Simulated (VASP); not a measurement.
# Zn4SiN (P6/mmm) in VASP: relaxation of cell and atoms with PBE

Aim: the relaxation of cell and atoms of Zn4SiN with PBE.

All numbers are computed with VASP 6.6.1; they aren't measurements. Logs are shortened: lines on timing, memory, paths and dates and some standing lists are left out, and cuts for length are marked.

## 1. The cell of the first run

It takes space group P6/mmm (No. 191, hexagonal). The conventional cell has a = 4.447 Å, b = 4.447 Å, c = 5.065 Å, α = 90.00°, β = 90.00°, γ = 120.00°. Zn (site symmetry 3m) has 5 Zn at 2.50 to 2.57 Å and 3 N at 2.85 Å and 3 Si at 2.87 Å within 3.3 Å. Within 3.3 Å of Si (site symmetry 6/mmm) lie 2 N at 2.53 Å and 12 Zn at 2.87 Å. N (site symmetry 6/mmm) has 2 Si at 2.53 Å and 12 Zn at 2.85 Å within 3.3 Å.

The cell was generated, and may not be a known phase.

## 2. Relaxation of cell and atoms, PBE

Contents of INCAR:

```
  PREC = Accurate
  ENCUT = 600
  EDIFF = 1E-7
  ISMEAR = 0
  SIGMA = 0.1
  LREAL = F
  LASPH = T
  NELM = 120
  ALGO = Normal
  ISIF = 3
  LWAVE = F
  LCHARG = F
  GGA = PE
  IBRION = 2
  NSW = 100
  EDIFFG = -0.01
  GGA_COMPAT = F
  NELMIN = 4
```

Contents of KPOINTS:

```
regular mesh
0
Gamma
  12 12 8
```

Contents of POSCAR:

```
Zn4SiN
1.0
    4.4466542559      0.0000000000      0.0000000000
   -2.2233271279      3.8509155474      0.0000000000
    0.0000000000      0.0000000000      5.0652838877
Zn Si N
4 1 1
Direct
    0.3333333333      0.6666666667      0.7535058521
    0.3333333333      0.6666666667      0.2464941479
    0.6666666667      0.3333333333      0.7535058521
    0.6666666667      0.3333333333      0.2464941479
    0.0000000000      0.0000000000      0.5000000000
    0.0000000000      0.0000000000      0.0000000000
```

Potentials or basis: VASP PAW PBE potentials, release 64 (Zn, Si, N).

Run with:

```bash
$ cat potpaw_PBE.64/Zn/POTCAR potpaw_PBE.64/Si/POTCAR potpaw_PBE.64/N/POTCAR > POTCAR
$ mpirun -np 1 vasp_std > vasp.out
```

OUTCAR:

```text
PREC = Accurate
   ENCUT = 600
   EDIFF = 1E-7
   ISMEAR = 0
   LREAL = F
   LASPH = T
   NELM = 120
   ISIF = 3
   GGA = PE
   IBRION = 2
   NSW = 100
   EDIFFG = -0.01
   NELMIN = 4

 ion  position               nearest neighbor table
   1  0.333  0.667  0.754-   2 2.50   3 2.57   3 2.57   3 2.57   2 2.57   5 2.87   5 2.87   5 2.87

   2  0.333  0.667  0.246-   1 2.50   4 2.57   4 2.57   4 2.57   1 2.57   5 2.87   5 2.87   5 2.87

   3  0.667  0.333  0.754-   4 2.50   1 2.57   1 2.57   1 2.57   4 2.57   5 2.87   5 2.87   5 2.87

   4  0.667  0.333  0.246-   3 2.50   2 2.57   2 2.57   2 2.57   3 2.57   5 2.87   5 2.87   5 2.87

   5  0.000  0.000  0.500-   1 2.87   2 2.87   3 2.87   4 2.87   1 2.87   2 2.87   3 2.87   4 2.87
                             3 2.87   4 2.87   1 2.87   2 2.87
   6  0.000  0.000  0.000-

  LATTYP: Found a hexagonal cell.
 ALAT       =     4.4466542559
 C/A-ratio  =     1.1391224944

  Lattice vectors:

 A1 = (   4.4466542559,   0.0000000000,   0.0000000000)
 A2 = (  -2.2233271279,   3.8509155474,   0.0000000000)
 A3 = (   0.0000000000,   0.0000000000,   5.0652838877)

Analysis of symmetry for initial positions (statically):
=====================================================================
 Subroutine PRICEL returns:
 Original cell was already a primitive cell.

 Routine SETGRP: Setting up the symmetry group for a
 hexagonal supercell.

 Subroutine GETGRP returns: Found 24 space group operations
 (whereof 24 operations were pure point group operations)
 out of a pool of 24 trial point group operations.

The static configuration has the point symmetry D_6h.

Analysis of symmetry for dynamics (positions and initial velocities):
=====================================================================
 Subroutine PRICEL returns:
 Original cell was already a primitive cell.

 Routine SETGRP: Setting up the symmetry group for a
 hexagonal supercell.

 Subroutine GETGRP returns: Found 24 space group operations
 (whereof 24 operations were pure point group operations)
 out of a pool of 24 trial point group operations.

The dynamic configuration has the point symmetry D_6h.

 Subroutine INISYM returns: Found 24 space group operations
 (whereof 24 operations are pure point group operations),
 and found     1 'primitive' translations

----------------------------------------------------------------------------------------

                                     Primitive cell

  volume of cell :      86.7364

  direct lattice vectors                    reciprocal lattice vectors
     4.446654256  0.000000000  0.000000000     0.224888184  0.129839254  0.000000000
    -2.223327128  3.850915547  0.000000000     0.000000000  0.259678507  0.000000000
     0.000000000  0.000000000  5.065283888     0.000000000  0.000000000  0.197422301

  length of vectors
     4.446654256  4.446654256  5.065283888     0.259678507  0.259678507  0.197422301

  position of ions in fractional coordinates (direct lattice)
     0.333333333  0.666666667  0.753505852
     0.333333333  0.666666667  0.246494148
     0.666666667  0.333333333  0.753505852
     0.666666667  0.333333333  0.246494148
     0.000000000  0.000000000  0.500000000
     0.000000000  0.000000000  0.000000000

  ion indices of the primitive-cell ions
   primitive index   ion index
                 1           1
                 2           2
                 3           3
                 4           4
                 5           5
                 6           6

----------------------------------------------------------------------------------------

 KPOINTS: regular mesh

Automatic generation of k-mesh.
 Grid dimensions read from file:
 generate k-points for:   12   12    8

 Generating k-lattice:

  Cartesian coordinates                     Fractional coordinates (reciprocal lattice)
     0.018740682  0.010819938  0.000000000     0.083333333 -0.000000000  0.000000000
     0.000000000  0.021639876  0.000000000     0.000000000  0.083333333  0.000000000
     0.000000000  0.000000000  0.024677788     0.000000000  0.000000000  0.125000000

  Length of vectors
     0.021639876  0.021639876  0.024677788

  Shift w.r.t. Gamma in fractional coordinates (k-lattice)
     0.000000000  0.000000000  0.000000000

 Subroutine IBZKPT returns following result:
 ===========================================

 Found     95 irreducible k-points:

 Following reciprocal coordinates:
            Coordinates               Weight
  0.000000  0.000000  0.000000      1.000000
  0.083333 -0.000000  0.000000      6.000000
  0.166667  0.000000  0.000000      6.000000
  0.250000  0.000000  0.000000      6.000000
  0.333333 -0.000000  0.000000      6.000000
  0.416667 -0.000000  0.000000      6.000000
[... 16 lines left out ...]
  0.250000  0.000000  0.125000     12.000000
  0.333333 -0.000000  0.125000     12.000000
 [... further k-points ...]
   k-points           NKPTS =     95   k-points in BZ     NKDIM =     95   number of bands    NBANDS=     34
   number of dos      NEDOS =    301   number of ions     NIONS =      6
   total plane-waves  NPLWV =  51840
   dimension x,y,z NGX =    36 NGY =   36 NGZ =   40
   dimension x,y,z NGXF=    72 NGYF=   72 NGZF=   80
   ions per type =               4   1   1
   NGX,Y,Z   is equivalent  to a cutoff of  13.46, 13.46, 13.13 a.u.
   NGXF,Y,Z  is equivalent  to a cutoff of  26.92, 26.92, 26.26 a.u.
 SYSTEM =  unknown system
   PREC   = accura    normal or accurate (medium, high low for compatibility)
   ISTART =      0    job   : 0-new  1-cont  2-samecut
   ICHARG =      2    charge: 1-file 2-atom 10-const
   ISPIN  =      1    spin polarized calculation?
   LNONCOLLINEAR =      F non collinear calculations
   LSORBIT =      F    spin-orbit coupling
   LASPH  =      T    aspherical Exc in radial PAW
   ENCUT  =  600.0 eV  44.10 Ry    6.64 a.u.   8.88  8.88 10.12*2*pi/ulx,y,z
   NELM   =    120;   NELMIN=  4; NELMDL= -5     # of ELM steps
   EDIFF  = 0.1E-06   stopping-criterion for ELM
   LREAL  =      F    real-space projection
   EDIFFG = -.1E-01   stopping-criterion for IOM
   NSW    =    100    number of steps for IOM
   IBRION =      2    ionic relax: 0-MD 1-quasi-New 2-CG
   NFREE  =      1    steps in history (QN), initial steepest desc. (CG)
   ISIF   =      3    stress and relaxation
   ISYM   =      2    0-nonsym 1-usesym 2-fastsym
   POTIM  = 0.5000    time-step for ionic-motion
   TEBEG  =    0.0;   TEEND  =   0.0 temperature during run
   PSTRESS=    0.0 pullay stress
   NELECT =      57.0000    total number of electrons
   NUPDOWN=      -1.0000    fix difference up-down
   EMIN   =  10.00;   EMAX   =-10.00  energy-range for DOS
   EFERMI =   0.00;   METHOD = LEGACY
   ISMEAR =     0;   SIGMA  =   0.10  broadening in eV -4-tet -1-fermi 0-gaus
   EFERMI_NEDOS =   21; number of points for ismear=-14 and -15
   IALGO  =     38    algorithm
   IMIX   =      4    mixing-type and parameters
     AMIX     =   0.40;   BMIX     =  1.00
     AMIX_MAG =   1.60;   BMIX_MAG =  1.00
  volume/ion in A,a.u.               =      14.46        97.55
  Fermi-wavevector in a.u.,A,eV,Ry     =   1.423310  2.689665 27.562824  2.025810
  Thomas-Fermi vector in A             =   2.543921
   LORBIT       =      0    0 simple, 1 ext, 2 COOP (PROOUT), +10 PAW based schemes
   GGA     = PE    functional components
   LHFCALC =     F    Hartree Fock is set to
   AEXX    =    0.0000 exact exchange contribution
   IVDW    =     0    specifies the selected vdW correction
   LEPSILON=     F    determine dielectric tensor
   LRPA    =     F    only Hartree local field effects (RPA)
 conjugate gradient relaxation of ions
 non-spin polarized calculation
 Gauss-broadening in eV      SIGMA  =   0.10
  energy-cutoff  :      600.00
  volume of cell :       86.74
 maximum number of plane-waves:      2934
 NGX is ok and might be reduce to    36
   NGX = 17   NGY = 17   NGZ = 21

--------------------------------------- Ionic step        1  -------------------------------------------

 number of electron      56.9999955 magnetization

 Free energy of the ion-electron system (eV)
  ---------------------------------------------------
  ext. energy  EPLUGINS =         0.00000000
  ---------------------------------------------------
  free energy    TOTEN  =       -13.16735222 eV

  energy without entropy =      -13.14937879  energy(sigma->0) =      -13.15836550

------------------------ aborting loop because EDIFF is reached ----------------------------------------

  FORCE on cell =-STRESS in cart. coord.  units (eV):
  Direction    XX          YY          ZZ          XY          YZ          ZX
  --------------------------------------------------------------------------------------
  -------------------------------------------------------------------------------------
  Total       -0.0047240     -0.0047240      0.3068961     -0.0000000      0.0000000      0.0000000
  in kB       -0.0872610     -0.0872610      5.6689255     -0.0000000      0.0000000      0.0000000
  external PRESSURE =       1.8314678 kB  Pullay stress =       0.0000000 kB
[... 101 lines left out ...]
  FREE ENERGIE OF THE ION-ELECTRON SYSTEM (eV)
  ---------------------------------------------------
  free  energy   TOTEN  =       -13.1684897158 eV

  energy  without entropy=      -13.1511803070  energy(sigma->0) =      -13.15983501

[... ionic steps 4 to 11 ...]

--------------------------------------- Ionic step       12  -------------------------------------------

 number of electron      57.0000003 magnetization

------------------------ aborting loop because EDIFF is reached ----------------------------------------
[... 75 lines left out ...]
--------------------------------------- Ionic step       14  -------------------------------------------

 number of electron      57.0000003 magnetization

 Free energy of the ion-electron system (eV)
  ---------------------------------------------------
  ext. energy  EPLUGINS =         0.00000000
  ---------------------------------------------------
  free energy    TOTEN  =       -13.17357399 eV

  energy without entropy =      -13.16007146  energy(sigma->0) =      -13.16682272

 E-fermi :   4.0085     XC(G=0): -11.3224

 val. band max:        4.0044570311   @ k =   0.2500   0.2500   0.2500
 cond. band min:       4.0186609785   @ k =   0.2500   0.0833   0.2500
 fundamental gap:      0.0142039475
 Fermi energy:         4.0084625008

 k-point     1 :       0.0000    0.0000    0.0000
  band No.  band energies     occupation
      1      -9.7289      2.00000
      2      -5.5007      2.00000
      3      -4.1916      2.00000
      4      -4.0915      2.00000
      5      -3.9697      2.00000
      6      -3.9697      2.00000
[... 877 lines left out ...]
     33       7.0028      0.00000
     34       8.1212      0.00000

 [... further k-points ...]

------------------------ aborting loop because EDIFF is reached ----------------------------------------

  FORCE on cell =-STRESS in cart. coord.  units (eV):
  Direction    XX          YY          ZZ          XY          YZ          ZX
  --------------------------------------------------------------------------------------
  -------------------------------------------------------------------------------------
  Total        0.0040324      0.0040324      0.0083759      0.0000000     -0.0000000      0.0000000
  in kB        0.0743071      0.0743071      0.1543497      0.0000000     -0.0000000      0.0000000
  external PRESSURE =       0.1009880 kB  Pullay stress =       0.0000000 kB
[... 21 lines left out ...]
  FREE ENERGIE OF THE ION-ELECTRON SYSTEM (eV)
  ---------------------------------------------------
  free  energy   TOTEN  =       -13.1735739908 eV

  energy  without entropy=      -13.1600714592  energy(sigma->0) =      -13.16682272

 reached required accuracy - stopping structural energy minimisation
```

Wall time 76 min (1 thread of Intel Xeon 8259CL, shared host); peak memory 0.45 GiB.

Results:

* Free energy: -13.1736 eV
* Relaxed volume: 14.49 Å³/atom
* Relaxed cell: a = 4.400 Å, b = 4.400 Å, c = 5.185 Å, α = 90.00°, β = 90.00°, γ = 120.00°
* Space group after relaxing (to 0.1 Å): P6/mmm (No. 191)
* Energy gained by relaxing: 1.0 meV/atom
* Ionic steps: 14
* Pressure after relaxing: 0.0 GPa
* Band gap on the k mesh: zero (an odd number of electrons rules out a gap without spin polarisation)

Step by step:
```tsv
step	energy change (eV)	largest force (eV/Å)	pressure (GPa)	volume (Å³)
1	0.0000	0.0217	0.18	86.74
2	-0.0007	0.0072	0.00	86.94
3	-0.0011	0.0279	-0.50	87.49
4	-0.0012	0.0189	-0.38	87.34
5	-0.0016	0.0227	-0.37	87.34
6	-0.0027	0.0346	-0.36	87.33
7	-0.0044	0.0602	-0.35	87.30
8	-0.0016	0.1177	-0.22	87.23
9	-0.0047	0.0708	-0.29	87.29
10	-0.0056	0.0501	-0.09	87.04
11	-0.0060	0.0318	0.12	86.81
12	-0.0060	0.0279	0.17	86.76
13	-0.0062	0.0103	0.06	86.88
14	-0.0062	0.0001	0.01	86.94
```

Final structure:
```xyz
6
Lattice="4.4003 0.0000 0.0000 -2.2001 3.8108 0.0000 0.0000 0.0000 5.1850" Properties=species:S:1:pos:R:3 pbc="T T T"
Zn    0.0000    2.5405    3.9081
Zn    0.0000    2.5405    1.2769
Zn    2.2001    1.2703    3.9081
Zn    2.2001    1.2703    1.2769
Si    0.0000    0.0000    2.5925
N     0.0000    0.0000    5.1850
```
